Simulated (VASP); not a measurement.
Wanted: the native input for a VASP 6.6.1 run.

- Task: single point
- Functional: PBEsol
- Potentials or basis: VASP PAW PBE potentials, release 64 (W_sv, C)
- Cutoff: 600 eV
- k mesh: 18 × 18 × 16
- Occupations: gaussian, width 0.15 eV
- Spin: no spin polarisation
- Dipole correction: no
- Further INCAR settings: ALGO = Normal; EDIFF = 1e-06; NBANDS = 16

The structure of WC lies in POSCAR:

```
WC
1.0
    3.1325415509      0.0000000000      0.0000000000
   -1.5662707754      2.7128605615      0.0000000000
    0.0000000000      0.0000000000      3.0553200000
W C
1 1
Direct
    0.0000000000      0.0000000000      0.0000000000
    0.6666666667      0.3333333333      0.5000000000
```

This cell differs from its parent crystal: strain +0.080 along x and y, +0.080 along z.

One way to write it, as run:

INCAR

```
PREC = Accurate
ENCUT = 600
EDIFF = 1E-6
ISMEAR = 0
SIGMA = 0.15
LREAL = F
LASPH = T
NELM = 120
ALGO = Normal
ISIF = 2
LWAVE = F
LCHARG = F
GGA = PS
NBANDS = 16
GGA_COMPAT = F
```

KPOINTS

```
Automatic mesh
0
Gamma
  18 18 16
```

Potentials or basis: VASP PAW PBE potentials, release 64 (W_sv, C).

Command:

```console
$ cat potpaw_PBE.64/W_sv/POTCAR potpaw_PBE.64/C/POTCAR > POTCAR
$ mpirun -np 1 vasp_std > vasp.out
```

Results of the run:

- Pressure: -57.3 GPa
- Band gap on the k mesh: zero (bands 9 and 10 overlap by 0.97 eV)

Caveat: the cell differs from its parent crystal (strain +0.080 along x and y, +0.080 along z); the stress differs along the axes, from -64 to -54 GPa; the PAW data sets were made with another functional, which shifts forces and pressure a little; spin-orbit coupling is left out, which moves the levels of the heavy elements.

It took 110 s on 1 thread of Intel Xeon 8481C (shared host), peak memory 0.29 GiB.
